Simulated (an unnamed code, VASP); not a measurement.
## Ge2Pt3 in VASP and in the unnamed code

```
Ge Pt
1.0
     3.85799    0.00000    0.00000
     0.00000    3.85799    0.00000
     0.00000    0.00000    6.24662
Ge Pt
2 3
Direct
  0.00000 0.00000 0.71587
  0.50000 0.50000 0.27444
  0.50000 0.00000 0.97450
  0.00000 0.50000 0.97450
  0.00000 0.00000 0.33068
```

Change from the starting cell: species swapped into the Cu3Te2 type (P4mm, No. 99).

Alike in both runs: functional PBE; k mesh 10 × 10 × 6; occupations gaussian, width 0.1 eV; no spin polarisation.

The unnamed code relaxed the structure, and its values are those at the end. VASP's run is a single point on that final structure, the one shown.

|  | VASP | unnamed code |
| --- | --- | --- |
| version | VASP 6.6.1 | unnamed code |
| potentials or method | VASP PAW PBE potentials, release 64 (Ge_d, Pt), cutoff 520 eV | scalar-relativistic, plane waves, PAW |
| valence electrons in the cell | 58 | 82 |

|  | VASP | unnamed code | unnamed code less VASP |
| --- | --- | --- | --- |
| gap on the k mesh at the Fermi level (eV) | none | none | - |
| pressure (GPa) | 0.0 | 0.0 | +0.07 |
| rms of the force components (eV/Å) | 0.005 | 0.002 | -0.0035 |

A gap of «none» marks a metal or a gap that the smearing closes. VASP's potentials hold 58 valence electrons a cell and the unnamed code's 82, so a difference there can come from the potentials and not from the codes.

Neither program's run includes spin-orbit coupling.

Time and hardware:

|  | VASP | unnamed code |
| --- | --- | --- |
| wall time | not given | 5.4 min |
| run on | 1 core | 1 thread |
| processor | Intel Xeon Platinum 8488C (Sapphire Rapids) | Intel Xeon at 2.5 GHz (Skylake/Cascade Lake) |
| launch command | `mpirun -np 1 vasp_std > vasp.out` | `dft run input.yaml --threads 1 --pin off --max-ram 2560MiB --backend cpu --events-out ev --progress --plain --runs-dir out` |

Each time is that of a single run on a shared host, so it is rough. The unnamed code's time covers its whole relaxation, of 5 steps. The unnamed code was a development build.
